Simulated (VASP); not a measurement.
Here is a VASP 6.6.1 calculation.

INCAR

```
PREC = Accurate
ENCUT = 500
EDIFF = 1E-6
ISMEAR = 0
SIGMA = 0.02
LREAL = False
LASPH = True
NELM = 120
ALGO = Normal
ISIF = 2
LWAVE = False
LCHARG = False
GGA = CA
NBANDS = 16
GGA_COMPAT = False
```

File KPOINTS:

```
regular mesh
0
Gamma
  10 10 10
```

POSCAR

```
InP
1.0
    0.0000000000      2.9134252825      2.9134252825
    2.9134252825      0.0000000000      2.9134252825
    2.9134252825      2.9134252825      0.0000000000
In P
1 1
Direct
    0.0000000000      0.0000000000      0.0000000000
    0.2500000000      0.2500000000      0.2500000000
```

Potentials or basis: VASP PAW LDA potentials, release 64 (In_d, P).

The run is started by

```sh
$ cat potpaw_LDA.64/In_d/POTCAR potpaw_LDA.64/P/POTCAR > POTCAR
$ mpirun -np 1 vasp_std > vasp.out
```

(1) What does it give for the pressure?

(2) Predict the band gap on the k mesh.

Results:

(1) 0.0 GPa.

(2) 0.61 eV.

Caveat: semilocal functionals underestimate gaps, and a narrow one can read as zero; spin-orbit coupling is left out, which moves the levels of the heavy elements.

Run time: the LDA single point behind this (2 atoms in its input) took 40 s of wall time on one MPI rank of AMD EPYC 7R43 (Zen 3). The host was shared with other jobs, which can slow a run.
